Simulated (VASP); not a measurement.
# Sc (Fd-3m) in VASP: a series of runs

Sc is run at these levels: PBE; tasks: single point.

Everything below comes from runs of VASP 6.6.1. Logs are shortened: lines on timing, memory, paths and dates and some standing lists are left out, and cuts for length are marked.

### Step 1. The cell of the first run

It takes space group Fd-3m (No. 227, cubic). Conventional cell: a = 6.355 Å, b = 6.355 Å, c = 6.355 Å, α = 90.00°, β = 90.00°, γ = 90.00°. Sc (site symmetry -43m) has 4 Sc at 2.75 Å within 3.6 Å.

This isn't the form of Sc at room conditions, which is hcp.

### Step 2. Single point, PBE (32.08 Å³/atom)

The input, INCAR:

```
SYSTEM = Sc
PREC = Accurate
ENCUT = 520
EDIFF = 1E-6
ISMEAR = -1
SIGMA = 0.08
LREAL = .FALSE.
LASPH = .TRUE.
NELM = 100
ALGO = Normal
ISIF = 2
LWAVE = .FALSE.
LCHARG = .FALSE.
GGA = PE
NBANDS = 18
```

The input, KPOINTS:

```
regular mesh
0
G
  12 12 12
  0 0 0
```

The input, POSCAR:

```
Sc
1.0
    0.0000000000      3.1774730240      3.1774730240
    3.1774730240      0.0000000000      3.1774730240
    3.1774730240      3.1774730240      0.0000000000
Sc
2
Direct
   -0.1250000000     -0.1250000000     -0.1250000000
    0.1250000000      0.1250000000      0.1250000000
```

Potentials or basis: VASP PAW PBE potentials, release 64 (Sc_sv).

Command:

```console
> cat potpaw_PBE.64/Sc_sv/POTCAR > POTCAR
> mpirun -np 1 vasp_std > vasp.out
```

OUTCAR:

```text
SYSTEM = Sc
   PREC = Accurate
   ENCUT = 520
   EDIFF = 1E-6
   ISMEAR = -1
   LREAL = .FALSE.
   LASPH = .TRUE.
   NELM = 100
   ISIF = 2
   GGA = PE

 ion  position               nearest neighbor table
   1  0.875  0.875  0.875-   2 2.75   2 2.75   2 2.75   2 2.75
   2  0.125  0.125  0.125-   1 2.75   1 2.75   1 2.75   1 2.75

  LATTYP: Found a face centered cubic cell.
 ALAT       =     6.3549460480

  Lattice vectors:

 A1 = (   0.0000000000,   3.1774730240,   3.1774730240)
 A2 = (   3.1774730240,   0.0000000000,   3.1774730240)
 A3 = (   3.1774730240,   3.1774730240,   0.0000000000)

Analysis of symmetry for initial positions (statically):
=====================================================================
 Subroutine PRICEL returns:
 Original cell was already a primitive cell.

 Routine SETGRP: Setting up the symmetry group for a
 face centered cubic supercell.

 Subroutine GETGRP returns: Found 48 space group operations
 (whereof 12 operations were pure point group operations)
 out of a pool of 48 trial point group operations.

The static configuration has the point symmetry D_3d.
 The point group associated with its full space group is O_h .

Analysis of symmetry for dynamics (positions and initial velocities):
=====================================================================
 Subroutine PRICEL returns:
 Original cell was already a primitive cell.

 Routine SETGRP: Setting up the symmetry group for a
 face centered cubic supercell.

 Subroutine GETGRP returns: Found 48 space group operations
 (whereof 12 operations were pure point group operations)
 out of a pool of 48 trial point group operations.

The dynamic configuration has the point symmetry D_3d.
 The point group associated with its full space group is O_h .

 Subroutine INISYM returns: Found 48 space group operations
 (whereof 12 operations are pure point group operations),
 and found     1 'primitive' translations

----------------------------------------------------------------------------------------

                                     Primitive cell

  volume of cell :      64.1617

  direct lattice vectors                    reciprocal lattice vectors
     0.000000000  3.177473024  3.177473024    -0.157357748  0.157357748  0.157357748
     3.177473024  0.000000000  3.177473024     0.157357748 -0.157357748  0.157357748
     3.177473024  3.177473024  0.000000000     0.157357748  0.157357748 -0.157357748

  length of vectors
     4.493625445  4.493625445  4.493625445     0.272551615  0.272551615  0.272551615

  position of ions in fractional coordinates (direct lattice)
     0.875000000  0.875000000  0.875000000
     0.125000000  0.125000000  0.125000000

  ion indices of the primitive-cell ions
   primitive index   ion index
                 1           1
                 2           2

----------------------------------------------------------------------------------------

 KPOINTS: regular mesh

Automatic generation of k-mesh.
 Grid dimensions read from file:
 generate k-points for:   12   12   12

 Generating k-lattice:

  Cartesian coordinates                     Fractional coordinates (reciprocal lattice)
    -0.013113146  0.013113146  0.013113146     0.083333333  0.000000000  0.000000000
     0.013113146 -0.013113146  0.013113146     0.000000000  0.083333333  0.000000000
     0.013113146  0.013113146 -0.013113146     0.000000000  0.000000000  0.083333333

  Length of vectors
     0.022712635  0.022712635  0.022712635

  Shift w.r.t. Gamma in fractional coordinates (k-lattice)
     0.000000000  0.000000000  0.000000000

 Subroutine IBZKPT returns following result:
 ===========================================

 Found     72 irreducible k-points:

 Following reciprocal coordinates:
            Coordinates               Weight
  0.000000  0.000000  0.000000      1.000000
  0.083333  0.000000  0.000000      8.000000
  0.166667  0.000000  0.000000      8.000000
  0.250000  0.000000  0.000000      8.000000
  0.333333  0.000000  0.000000      8.000000
  0.416667  0.000000  0.000000      8.000000
[... 16 lines left out ...]
  0.500000  0.166667  0.000000     24.000000
 -0.416667  0.166667  0.000000     24.000000
 [... further k-points ...]
   k-points           NKPTS =     72   k-points in BZ     NKDIM =     72   number of bands    NBANDS=     18
   number of dos      NEDOS =    301   number of ions     NIONS =      2
   total plane-waves  NPLWV =  46656
   dimension x,y,z NGX =    36 NGY =   36 NGZ =   36
   dimension x,y,z NGXF=    72 NGYF=   72 NGZF=   72
   ions per type =               2
   NGX,Y,Z   is equivalent  to a cutoff of  13.32, 13.32, 13.32 a.u.
   NGXF,Y,Z  is equivalent  to a cutoff of  26.64, 26.64, 26.64 a.u.
 SYSTEM =  Sc
   PREC   = accura    normal or accurate (medium, high low for compatibility)
   ISTART =      0    job   : 0-new  1-cont  2-samecut
   ICHARG =      2    charge: 1-file 2-atom 10-const
   ISPIN  =      1    spin polarized calculation?
   LNONCOLLINEAR =      F non collinear calculations
   LSORBIT =      F    spin-orbit coupling
   LASPH  =      T    aspherical Exc in radial PAW
   ENCUT  =  520.0 eV  38.22 Ry    6.18 a.u.   8.36  8.36  8.36*2*pi/ulx,y,z
   NELM   =    100;   NELMIN=  2; NELMDL= -5     # of ELM steps
   EDIFF  = 0.1E-05   stopping-criterion for ELM
   LREAL  =      F    real-space projection
   EDIFFG = 0.1E-04   stopping-criterion for IOM
   NSW    =      0    number of steps for IOM
   IBRION =     -1    ionic relax: 0-MD 1-quasi-New 2-CG
   NFREE  =      0    steps in history (QN), initial steepest desc. (CG)
   ISIF   =      2    stress and relaxation
   ISYM   =      2    0-nonsym 1-usesym 2-fastsym
   POTIM  = 0.5000    time-step for ionic-motion
   TEBEG  =    0.0;   TEEND  =   0.0 temperature during run
   PSTRESS=    0.0 pullay stress
   NELECT =      22.0000    total number of electrons
   NUPDOWN=      -1.0000    fix difference up-down
   EMIN   =  10.00;   EMAX   =-10.00  energy-range for DOS
   EFERMI =   0.00;   METHOD = LEGACY
   ISMEAR =    -1;   SIGMA  =   0.08  broadening in eV -4-tet -1-fermi 0-gaus
   EFERMI_NEDOS =   21; number of points for ismear=-14 and -15
   IALGO  =     38    algorithm
   IMIX   =      4    mixing-type and parameters
     AMIX     =   0.40;   BMIX     =  1.00
     AMIX_MAG =   1.60;   BMIX_MAG =  1.00
  volume/ion in A,a.u.               =      32.08       216.49
  Fermi-wavevector in a.u.,A,eV,Ry     =   1.145840  2.165323 17.863750  1.312949
  Thomas-Fermi vector in A             =   2.282526
   LORBIT       =      0    0 simple, 1 ext, 2 COOP (PROOUT), +10 PAW based schemes
   GGA     = PE    functional components
   LHFCALC =     F    Hartree Fock is set to
   AEXX    =    0.0000 exact exchange contribution
   IVDW    =     0    specifies the selected vdW correction
   LEPSILON=     F    determine dielectric tensor
   LRPA    =     F    only Hartree local field effects (RPA)
 non-spin polarized calculation
  energy-cutoff  :      520.00
  volume of cell :       64.16
 maximum number of plane-waves:      1759
 NGX is ok and might be reduce to    36

 number of electron      22.0000002 magnetization

 Free energy of the ion-electron system (eV)
  ---------------------------------------------------
  ext. energy  EPLUGINS =         0.00000000
  ---------------------------------------------------
  free energy    TOTEN  =        -8.56032876 eV

  energy without entropy =       -8.45888703  energy(sigma->0) =       -8.50960790

 E-fermi :   2.0862     XC(G=0):  -8.6606

 val. band max:        2.0813700736   @ k =   0.2500   0.0833   0.0000
 cond. band min:       2.0922205231   @ k =   0.3333   0.0833   0.0000
 fundamental gap:      0.0108504494
 Fermi energy:         2.0862315796

 k-point     1 :       0.0000    0.0000    0.0000
  band No.  band energies     occupation
      1     -47.7816      2.00000
      2     -47.5068      2.00000
      3     -26.5727      2.00000
      4     -26.5727      2.00000
      5     -26.5727      2.00000
      6     -26.1023      2.00000
[... 10 lines left out ...]
     17       3.7878      0.00000
     18       5.7705      0.00000

 k-point     2 :       0.0833    0.0000    0.0000
  band No.  band energies     occupation
      1     -47.7782      2.00000
      2     -47.5104      2.00000
      3     -26.5768      2.00000
      4     -26.5768      2.00000
      5     -26.5726      2.00000
      6     -26.1032      2.00000
[... 10 lines left out ...]
     17       3.7797      0.00000
     18       5.7638      0.00000

 k-point     3 :       0.1667    0.0000    0.0000
  band No.  band energies     occupation
      1     -47.7682      2.00000
      2     -47.5205      2.00000
      3     -26.5876      2.00000
      4     -26.5876      2.00000
      5     -26.5724      2.00000
      6     -26.1056      2.00000
[... 10 lines left out ...]
     17       3.7848      0.00000
     18       5.7388      0.00000

 k-point     4 :       0.2500    0.0000    0.0000
  band No.  band energies     occupation
      1     -47.7531      2.00000
      2     -47.5359      2.00000
      3     -26.6017      2.00000
      4     -26.6017      2.00000
      5     -26.5723      2.00000
      6     -26.1086      2.00000
[... 375 lines left out ...]
      4     -26.6405      2.00000
      5     -26.5081      2.00000
      6     -26.1745      2.00000
[... 10 lines left out ...]
     17       4.3752      0.00000
     18       5.1651      0.00000

 k-point    23 :       0.5000    0.1667    0.0000
  band No.  band energies     occupation
      1     -47.7042      2.00000
      2     -47.5853      2.00000
      3     -26.6661      2.00000
      4     -26.6427      2.00000
      5     -26.5038      2.00000
      6     -26.1790      2.00000
[... 10 lines left out ...]
     17       4.3584      0.00000
     18       5.3342      0.00000

 k-point    24 :      -0.4167    0.1667    0.0000
  band No.  band energies     occupation
      1     -47.7023      2.00000
      2     -47.5873      2.00000
      3     -26.6706      2.00000
      4     -26.6381      2.00000
      5     -26.5063      2.00000
      6     -26.1762      2.00000
[... 10 lines left out ...]
     17       4.3818      0.00000
     18       5.2056      0.00000

 [... further k-points ...]

------------------------ aborting loop because EDIFF is reached ----------------------------------------

  FORCE on cell =-STRESS in cart. coord.  units (eV):
  Direction    XX          YY          ZZ          XY          YZ          ZX
  --------------------------------------------------------------------------------------
  -------------------------------------------------------------------------------------
  Total        0.3653465      0.3653465      0.3653465     -0.0000000     -0.0000000      0.0000000
  in kB        9.1230460      9.1230460      9.1230460     -0.0000000     -0.0000000      0.0000000
  external PRESSURE =       9.1230460 kB  Pullay stress =       0.0000000 kB

 VOLUME and BASIS-vectors are now :
 -----------------------------------------------------------------------------
  energy-cutoff  :      520.00
  volume of cell :       64.16
      direct lattice vectors                 reciprocal lattice vectors
     0.000000000  3.177473024  3.177473024    -0.157357748  0.157357748  0.157357748
     3.177473024  0.000000000  3.177473024     0.157357748 -0.157357748  0.157357748
     3.177473024  3.177473024  0.000000000     0.157357748  0.157357748 -0.157357748

 POSITION                                       TOTAL-FORCE (eV/Angst)
 -----------------------------------------------------------------------------------
      5.56058      5.56058      5.56058         0.000000     -0.000000      0.000000
      0.79437      0.79437      0.79437        -0.000000      0.000000     -0.000000
 -----------------------------------------------------------------------------------
    total drift:                                0.000000      0.000000      0.000000

  FREE ENERGIE OF THE ION-ELECTRON SYSTEM (eV)
  ---------------------------------------------------
  free  energy   TOTEN  =        -8.5603287614 eV

  energy  without entropy=       -8.4588870295  energy(sigma->0) =       -8.50960790
```

Wall time 39 s (1 thread of Intel Xeon 8481C, shared host); peak memory 0.24 GiB.

What came out:

* Free energy: -8.5603 eV
* Pressure: 0.9 GPa
* Band gap on the k mesh: zero (bands 11 and 12 overlap by 0.65 eV)

### Step 3. Single point, PBE (20.92 Å³/atom)

This run uses another cell than the first one, of 20.92 Å³/atom.

The input, INCAR:

```
PREC     = Accurate       # precision mode
ENCUT    = 520            # plane-wave cutoff, eV
EDIFF    = 1E-6           # SCF threshold, eV
ISMEAR   = -1             # smearing method
SIGMA    = 0.08           # smearing width, eV
LREAL    = F              # projectors in reciprocal space
LASPH    = T              # aspherical terms in the spheres
NELM     = 100            # most SCF steps
ALGO     = Normal         # electronic algorithm
ISIF     = 2              # what is computed and relaxed
LWAVE    = F              # write WAVECAR
LCHARG   = F              # write CHGCAR
GGA      = PE             # functional
NBANDS   = 18             # bands
```

The input, KPOINTS:

```
regular mesh
0
Gamma
  12 12 12
```

The input, POSCAR:

```
Sc
1.0
    0.0000000000      2.7555164827      2.7555164827
    2.7555164827      0.0000000000      2.7555164827
    2.7555164827      2.7555164827      0.0000000000
Sc
2
Direct
   -0.1250000000     -0.1250000000     -0.1250000000
    0.1250000000      0.1250000000      0.1250000000
```

Potentials or basis: VASP PAW PBE potentials, release 64 (Sc_sv).

Command:

```console
> cat potpaw_PBE.64/Sc_sv/POTCAR > POTCAR
> mpirun -np 1 vasp_std > vasp.out
```

Wall time 26 s (1 thread of Intel Xeon 8481C, shared host); peak memory 0.19 GiB.

Results (log left out):

* Free energy: -7.9544 eV
* Pressure: 8.9 GPa
* Band gap on the k mesh: zero (bands 11 and 12 overlap by 1.37 eV)

Levels at points of the mesh, in eV from the Fermi level:
| k point | band 7 | band 8 | band 9 | band 10 | band 11 | band 12 | band 13 | band 14 | band 15 | band 16 |
| --- | --- | --- | --- | --- | --- | --- | --- | --- | --- | --- |
| (0.00, 0.00, 0.00) | -27.39 | -27.39 | -4.82 | -0.65 | -0.65 | 0.39 | 0.39 | 0.39 | 2.48 | 2.48 |
| (0.50, 0.00, 0.00) | -27.19 | -27.19 | -1.71 | -1.34 | -0.66 | -0.66 | 0.31 | 0.31 | 1.40 | 3.63 |
| (0.50, 0.50, 0.00) | -26.99 | -26.99 | -2.23 | -2.23 | 0.43 | 0.43 | 1.31 | 1.31 | 2.14 | 2.14 |

Caveat: the cell stands under pressure.

### Step 4. Single point, PBE (23.71 Å³/atom)

This run uses another cell than the first one, of 23.71 Å³/atom.

The input, INCAR:

```
SYSTEM = Sc
  PREC = Accurate
  ENCUT = 520
  EDIFF = 1E-6
  ISMEAR = -1
  SIGMA = 0.08
  LREAL = .False.
  LASPH = .True.
  NELM = 100
  ALGO = Normal
  ISIF = 2
  LWAVE = .False.
  LCHARG = .True.
  GGA = PE
  LELF = .True.
  LVHAR = .True.
  NBANDS = 18
```

The input, KPOINTS:

```
Automatic mesh
0
Gamma
  12 12 12
  0 0 0
```

The input, POSCAR:

```
Sc
1.0
    0.0000000000      2.8729114087      2.8729114087
    2.8729114087      0.0000000000      2.8729114087
    2.8729114087      2.8729114087      0.0000000000
Sc
2
Direct
   -0.1250000000     -0.1250000000     -0.1250000000
    0.1250000000      0.1250000000      0.1250000000
```

Command:

```console
> cat potpaw_PBE.64/Sc_sv/POTCAR > POTCAR
> mpirun -np 1 vasp_std > vasp.out
```

Wall time 37 s (1 thread of Intel Xeon 8481C, shared host); peak memory 0.2 GiB.

It converged, with:

* Free energy: -8.2091 eV
* Pressure: 5.9 GPa
* Band gap on the k mesh: zero (bands 11 and 12 overlap by 1.07 eV)

Levels at points of the mesh, in eV from the Fermi level:
```
           k point  band 8  band 9  band 10  band 11  band 12  band 13  band 14  band 15
(0.00, 0.00, 0.00)  -27.59   -4.60    -0.38    -0.38     0.39     0.39     0.39     2.24
(0.50, 0.00, 0.00)  -27.45   -1.47    -1.42    -0.41    -0.41     0.39     0.39     1.09
(0.50, 0.50, 0.00)  -27.31   -1.81    -1.81     0.52     0.52     0.82     0.82     2.07
```

Caveat: the cell stands under pressure.

### Step 5. Single point, PBE (18.13 Å³/atom)

This run uses another cell than the first one, of 18.13 Å³/atom.

The input, INCAR:

```
PREC = Accurate
ENCUT = 520
EDIFF = 1E-6
ISMEAR = -1
SIGMA = 0.08
LREAL = False
LASPH = True
NELM = 100
ALGO = Normal
ISIF = 2
LWAVE = False
LCHARG = False
GGA = PE
NBANDS = 18
```

The input, KPOINTS:

```
Automatic mesh
0
Gamma
  12 12 12
```

The input, POSCAR:

```
Sc
1.0
    0.0000000000      2.6271631527      2.6271631527
    2.6271631527      0.0000000000      2.6271631527
    2.6271631527      2.6271631527      0.0000000000
Sc
2
Direct
   -0.1250000000     -0.1250000000     -0.1250000000
    0.1250000000      0.1250000000      0.1250000000
```

Command:

```console
> cat potpaw_PBE.64/Sc_sv/POTCAR > POTCAR
> mpirun -np 1 vasp_std > vasp.out
```

Wall time 33 s (1 thread of Intel Xeon 8481C, shared host); peak memory 0.18 GiB.

Results (log left out):

* Free energy: -7.5379 eV
* Pressure: 16.0 GPa
* Band gap on the k mesh: zero (bands 11 and 12 overlap by 1.59 eV)

Levels at points of the mesh, in eV from the Fermi level:
```
           k point  band 9  band 10  band 11  band 12  band 13  band 14
(0.00, 0.00, 0.00)   -5.06    -1.02    -1.02     0.38     0.38     0.38
(0.50, 0.00, 0.00)   -2.09    -1.17    -1.00    -1.00     0.17     0.17
(0.50, 0.50, 0.00)   -2.79    -2.79     0.28     0.28     1.99     1.99
```

Caveat: the cell stands under pressure.

(Part 1 of 2 ends here.)

The gap in the log of VASP goes by the Fermi energy; the results here count the filled bands.